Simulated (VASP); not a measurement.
# Cd3SO2 (Cmmm) in VASP: single point with PBE

Aim: the single point of Cd3SO2 with PBE.

All numbers are computed with VASP 6.6.1; they aren't measurements. Logs are shortened: lines on timing, memory, paths and dates and some standing lists are left out, and cuts for length are marked.

**1. The cell of the first run**

Symmetry: Cmmm, No. 65, orthorhombic system. The conventional cell has a = 4.940 Å, b = 4.954 Å, c = 9.487 Å, α = 90.00°, β = 90.00°, γ = 90.00°. Cd (site symmetry mm2) has 4 O at 2.47 to 2.48 Å and 1 S at 2.68 Å within 3.3 Å. Cd (site symmetry mmm) has 4 S at 2.47 to 2.48 Å and 2 O at 2.54 Å within 3.3 Å. S (site symmetry mmm) has 6 Cd at 2.47 to 2.68 Å within 3.3 Å. Within 3.3 Å of O (site symmetry mm2) lie 5 Cd at 2.47 to 2.54 Å.

The cell was generated, and may not be a known phase.

**2. Single point, PBE**

INCAR reads:

```
PREC     = Accurate       # precision mode
ENCUT    = 600            # plane-wave cutoff, eV
EDIFF    = 1E-6           # SCF threshold, eV
ISMEAR   = 0              # smearing method
SIGMA    = 0.15           # smearing width, eV
LREAL    = False          # projectors in reciprocal space
LASPH    = True           # aspherical terms in the spheres
NELM     = 120            # most SCF steps
ALGO     = Normal         # electronic algorithm
ISIF     = 2              # what is computed and relaxed
LWAVE    = False          # write WAVECAR
LCHARG   = False          # write CHGCAR
GGA      = PE             # functional
NBANDS   = 36             # bands
GGA_COMPAT= False
```

KPOINTS reads:

```
Automatic mesh
0
Gamma
  3 3 2
```

POSCAR reads:

```
Cd3SO2
1.0
    2.4700182452     -2.4771308481      0.0000000000
    2.4700182452      2.4771308481      0.0000000000
    0.0000000000      0.0000000000      9.4868446478
Cd S O
3 1 2
Direct
    0.5000000000      0.5000000000      0.2823795147
    0.5000000000      0.5000000000      0.7176204853
    0.0000000000      0.0000000000      0.0000000000
    0.5000000000      0.5000000000      0.0000000000
    0.0000000000      0.0000000000      0.7327272892
    0.0000000000      0.0000000000      0.2672727108
```

Potentials or basis: VASP PAW PBE potentials, release 64 (Cd, S, O).

The run is started by

```sh
$ cat potpaw_PBE.64/Cd/POTCAR potpaw_PBE.64/S/POTCAR potpaw_PBE.64/O/POTCAR > POTCAR
$ mpirun -np 1 vasp_std > vasp.out
```

OUTCAR:

```text
PREC = Accurate
   ENCUT = 600
   EDIFF = 1E-6
   ISMEAR = 0
   LREAL = False
   LASPH = True
   NELM = 120
   ISIF = 2
   GGA = PE

 ion  position               nearest neighbor table
   1  0.500  0.500  0.282-   6 2.47   6 2.47   6 2.48   6 2.48   4 2.68   3 3.64   3 3.64   3 3.65
                             3 3.65
   2  0.500  0.500  0.718-   5 2.47   5 2.47   5 2.48   5 2.48   4 2.68   3 3.64   3 3.64   3 3.65
                             3 3.65
   3  0.000  0.000  0.000-   4 2.47   4 2.47   4 2.48   4 2.48   6 2.54   5 2.54   1 3.64   1 3.64
                             2 3.64   2 3.64   2 3.65   1 3.65   1 3.65   2 3.65
   4  0.500  0.500  0.000-   3 2.47   3 2.47   3 2.48   3 2.48   1 2.68   2 2.68
   5  0.000  0.000  0.733-   2 2.47   2 2.47   2 2.48   2 2.48   3 2.54
   6  0.000  0.000  0.267-   1 2.47   1 2.47   1 2.48   1 2.48   3 2.54

  LATTYP: Found a base centered orthorhombic cell.
 ALAT       =     4.9400364904
 B/A-ratio  =     1.0028795750
 C/A-ratio  =     1.9203997109

  Lattice vectors:

 A1 = (   2.4700182452,  -2.4771308481,   0.0000000000)
 A2 = (   2.4700182452,   2.4771308481,   0.0000000000)
 A3 = (   0.0000000000,   0.0000000000,   9.4868446478)

Analysis of symmetry for initial positions (statically):
=====================================================================
 Subroutine PRICEL returns:
 Original cell was already a primitive cell.

 Routine SETGRP: Setting up the symmetry group for a
 base centered orthorhombic supercell.

 Subroutine GETGRP returns: Found  8 space group operations
 (whereof  8 operations were pure point group operations)
 out of a pool of  8 trial point group operations.

The static configuration has the point symmetry D_2h.

Analysis of symmetry for dynamics (positions and initial velocities):
=====================================================================
 Subroutine PRICEL returns:
 Original cell was already a primitive cell.

 Routine SETGRP: Setting up the symmetry group for a
 base centered orthorhombic supercell.

 Subroutine GETGRP returns: Found  8 space group operations
 (whereof  8 operations were pure point group operations)
 out of a pool of  8 trial point group operations.

The dynamic configuration has the point symmetry D_2h.

 Subroutine INISYM returns: Found  8 space group operations
 (whereof  8 operations are pure point group operations),
 and found     1 'primitive' translations
[... 85 lines left out ...]
   NELM   =    120;   NELMIN=  2; NELMDL= -5     # of ELM steps
   EDIFF  = 0.1E-05   stopping-criterion for ELM
   LREAL  =      F    real-space projection
   EDIFFG = 0.1E-04   stopping-criterion for IOM
   NSW    =      0    number of steps for IOM
   IBRION =     -1    ionic relax: 0-MD 1-quasi-New 2-CG
   NFREE  =      0    steps in history (QN), initial steepest desc. (CG)
   ISIF   =      2    stress and relaxation
   ISYM   =      2    0-nonsym 1-usesym 2-fastsym
   POTIM  = 0.5000    time-step for ionic-motion
   TEBEG  =    0.0;   TEEND  =   0.0 temperature during run
   PSTRESS=    0.0 pullay stress
   NELECT =      54.0000    total number of electrons
   NUPDOWN=      -1.0000    fix difference up-down
   EMIN   =  10.00;   EMAX   =-10.00  energy-range for DOS
   EFERMI =   0.00;   METHOD = LEGACY
   ISMEAR =     0;   SIGMA  =   0.15  broadening in eV -4-tet -1-fermi 0-gaus
   EFERMI_NEDOS =   21; number of points for ismear=-14 and -15
   IALGO  =     38    algorithm
   IMIX   =      4    mixing-type and parameters
     AMIX     =   0.40;   BMIX     =  1.00
     AMIX_MAG =   1.60;   BMIX_MAG =  1.00
  volume/ion in A,a.u.               =      19.35       130.57
  Fermi-wavevector in a.u.,A,eV,Ry     =   1.268447  2.397018 21.891213  1.608959
  Thomas-Fermi vector in A             =   2.401542
   LORBIT       =      0    0 simple, 1 ext, 2 COOP (PROOUT), +10 PAW based schemes
   GGA     = PE    functional components
   LHFCALC =     F    Hartree Fock is set to
   AEXX    =    0.0000 exact exchange contribution
   IVDW    =     0    specifies the selected vdW correction
   LEPSILON=     F    determine dielectric tensor
   LRPA    =     F    only Hartree local field effects (RPA)
 non-spin polarized calculation
 Gauss-broadening in eV      SIGMA  =   0.15
  energy-cutoff  :      600.00
  volume of cell :      116.09
 maximum number of plane-waves:      3898
   NGX = 13   NGY = 13   NGZ = 37

 number of electron      54.0000017 magnetization

 Free energy of the ion-electron system (eV)
  ---------------------------------------------------
  ext. energy  EPLUGINS =         0.00000000
  ---------------------------------------------------
  free energy    TOTEN  =       -19.06187628 eV

  energy without entropy =      -19.03785310  energy(sigma->0) =      -19.04986469

 E-fermi :   1.1920     XC(G=0):  -9.6687

 val. band max:        1.0793564676   @ k =   0.3333  -0.0000   0.5000
 cond. band min:       1.3035172969   @ k =   0.0000   0.0000   0.5000
 fundamental gap:      0.2241608293
 Fermi energy:         1.1919588726

 k-point     1 :       0.0000    0.0000    0.0000
  band No.  band energies     occupation
      1     -15.0638      2.00000
      2     -15.0066      2.00000
      3     -12.6545      2.00000
      4      -7.1200      2.00000
      5      -6.8079      2.00000
      6      -6.4637      2.00000
[... 301 lines left out ...]
     35       9.2997      0.00000
     36       9.4784      0.00000

------------------------ aborting loop because EDIFF is reached ----------------------------------------

  FORCE on cell =-STRESS in cart. coord.  units (eV):
  Direction    XX          YY          ZZ          XY          YZ          ZX
  --------------------------------------------------------------------------------------
  -------------------------------------------------------------------------------------
  Total        0.3449370      0.2208583      0.0883357      0.0000000      0.0000000      0.0000000
  in kB        4.7604666      3.0480590      1.2191185      0.0000000      0.0000000      0.0000000
  external PRESSURE =       3.0092147 kB  Pullay stress =       0.0000000 kB

 VOLUME and BASIS-vectors are now :
 -----------------------------------------------------------------------------
  energy-cutoff  :      600.00
  volume of cell :      116.09
      direct lattice vectors                 reciprocal lattice vectors
     2.470018245 -2.477130848  0.000000000     0.202427655 -0.201846423  0.000000000
     2.470018245  2.477130848  0.000000000     0.202427655  0.201846423  0.000000000
     0.000000000  0.000000000  9.486844648     0.000000000  0.000000000  0.105409126

 POSITION                                       TOTAL-FORCE (eV/Angst)
 -----------------------------------------------------------------------------------
      2.47002      0.00000      2.67889        -0.000000     -0.000000      0.040243
      2.47002      0.00000      6.80795        -0.000000     -0.000000     -0.040243
      0.00000      0.00000      0.00000        -0.000000     -0.000000      0.000000
      2.47002      0.00000      0.00000        -0.000000      0.000000      0.000000
      0.00000      0.00000      6.95127         0.000000     -0.000000     -0.019312
      0.00000      0.00000      2.53557         0.000000     -0.000000      0.019312
 -----------------------------------------------------------------------------------
    total drift:                                0.000000      0.000000      0.000000

  FREE ENERGIE OF THE ION-ELECTRON SYSTEM (eV)
  ---------------------------------------------------
  free  energy   TOTEN  =       -19.0618762798 eV

  energy  without entropy=      -19.0378531003  energy(sigma->0) =      -19.04986469
```

OSZICAR:

```text
N       E                     dE             d eps       ncg     rms          rms(c)
DAV:   1     0.472376769945E+03    0.47238E+03   -0.30836E+04   584   0.162E+03
DAV:   2     0.836101983308E+01   -0.46402E+03   -0.44474E+03   632   0.401E+02
DAV:   3    -0.243230255652E+02   -0.32684E+02   -0.32413E+02   664   0.106E+02
DAV:   4    -0.247433679927E+02   -0.42034E+00   -0.41953E+00   664   0.116E+01
DAV:   5    -0.247479137379E+02   -0.45457E-02   -0.45445E-02   680   0.117E+00    0.180E+01
DAV:   6    -0.198072422853E+02    0.49407E+01   -0.21970E+01   788   0.453E+01    0.155E+01
DAV:   7    -0.191743836314E+02    0.63286E+00   -0.48249E+00   648   0.122E+01    0.850E+00
DAV:   8    -0.190609758997E+02    0.11341E+00   -0.65305E-01   620   0.508E+00    0.223E+00
DAV:   9    -0.190635664778E+02   -0.25906E-02   -0.65321E-02   628   0.211E+00    0.707E-01
DAV:  10    -0.190613873904E+02    0.21791E-02   -0.50739E-03   648   0.456E-01    0.300E-01
DAV:  11    -0.190618791889E+02   -0.49180E-03   -0.16682E-03   636   0.221E-01    0.119E-01
DAV:  12    -0.190618165815E+02    0.62607E-04   -0.19032E-04   652   0.765E-02    0.352E-02
DAV:  13    -0.190618718498E+02   -0.55268E-04   -0.56937E-05   608   0.354E-02    0.163E-02
DAV:  14    -0.190618756014E+02   -0.37515E-05   -0.38594E-06   536   0.125E-02    0.370E-03
DAV:  15    -0.190618762798E+02   -0.67845E-06   -0.67892E-07   468   0.410E-03
   1 F= -.19061876E+02 E0= -.19049865E+02  d E =-.240232E-01
```

Run time: 61 s. Hardware: 1 thread of Intel Xeon 8481C, shared host; peak memory 0.25 GiB.

Results:

```
Free energy            : -19.0619 eV
Pressure               : 0.3 GPa
Largest force          : 0.040 eV/Å
Band gap on the k mesh : zero (bands 27 and 28 overlap by 0.39 eV)
```

Forces in eV/Å, atoms in the order of the input:
```
Cd   0.000  0.000  0.040
Cd   0.000  0.000 -0.040
Cd   0.000  0.000  0.000
S    0.000  0.000  0.000
O    0.000  0.000 -0.019
O    0.000  0.000  0.019
```

Stress tensor (GPa, compression positive):
```
0.48 0.00 0.00
0.00 0.30 0.00
0.00 0.00 0.12
```

Caveat: the k points lie up to 0.60 Å⁻¹ apart; semilocal functionals underestimate gaps, and a narrow one can read as zero.

The gap in the log of VASP goes by the Fermi energy; the results here count the filled bands.